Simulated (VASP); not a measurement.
Wanted: the native input for a VASP 6.6.1 run.

| Item | Value |
| --- | --- |
| Task | single point |
| Functional | PBE |
| Potentials or basis | VASP PAW PBE potentials, release 64 (Be) |
| Cutoff | 520 eV |
| k mesh | 13 × 13 × 8 |
| Occupations | fermi-dirac, width 0.1 eV |
| Spin | no spin polarisation |
| Dipole correction | no |
| k mesh for the DOS | 20 × 20 × 12 |
| Occupations for the DOS | tetrahedron |
| Further INCAR settings | ALGO = Normal; EDIFF = 1e-06 |

Crystal: Be.

```
Be
1.0
     2.25441    0.00000    0.00000
    -1.12721    1.95238    0.00000
     0.00000    0.00000    3.53576
Be
2
Cartesian
  1.1272 0.6508 2.6518
  0.0000 1.3016 0.8839
```

The input as run:

POSCAR

```
Be
1.0
    2.2544137814      0.0000000000      0.0000000000
   -1.1272068907      1.9523796054      0.0000000000
    0.0000000000      0.0000000000      3.5357589267
Be
2
Direct
    0.6666666667      0.3333333333      0.7500000000
    0.3333333333      0.6666666667      0.2500000000
```

INCAR.step1

```
PREC = Accurate ; ENCUT = 520
EDIFF = 1E-6 ; ISMEAR = -1
SIGMA = 0.1 ; LREAL = False
LASPH = True ; NELM = 100
ALGO = Normal ; ISIF = 2
LWAVE = False ; LCHARG = True
GGA = PE ; NBANDS = 9
```

KPOINTS.step1

```
Automatic mesh
0
Gamma
  13 13 8
```

INCAR.step2

```
PREC = Accurate ; ENCUT = 520
EDIFF = 1E-6 ; ISMEAR = -5
SIGMA = 0.1 ; LREAL = False
LASPH = True ; NELM = 100
ALGO = Normal ; ISIF = 2
LWAVE = False ; LCHARG = False
GGA = PE ; LORBIT = 10
NEDOS = 1001 ; ICHARG = 11
```

KPOINTS.step2

```
Automatic mesh
0
Gamma
  20 20 12
```

Potentials or basis: VASP PAW PBE potentials, release 64 (Be).

The run is started by

```bash
$ cat potpaw_PBE.64/Be/POTCAR > POTCAR
$ cp INCAR.step1 INCAR
$ cp KPOINTS.step1 KPOINTS
$ mpirun -np 1 vasp_std > vasp.out
$ cp INCAR.step2 INCAR
$ cp KPOINTS.step2 KPOINTS
$ mpirun -np 1 vasp_std > vasp.out
```

Results of the run:

The valence electrons inside the program's atomic spheres are Be 1.19.

Wall time 12 s on 1 thread of Intel(R) Xeon(R) 6975P-C (Granite Rapids) (shared host), peak memory 0.13 GiB.
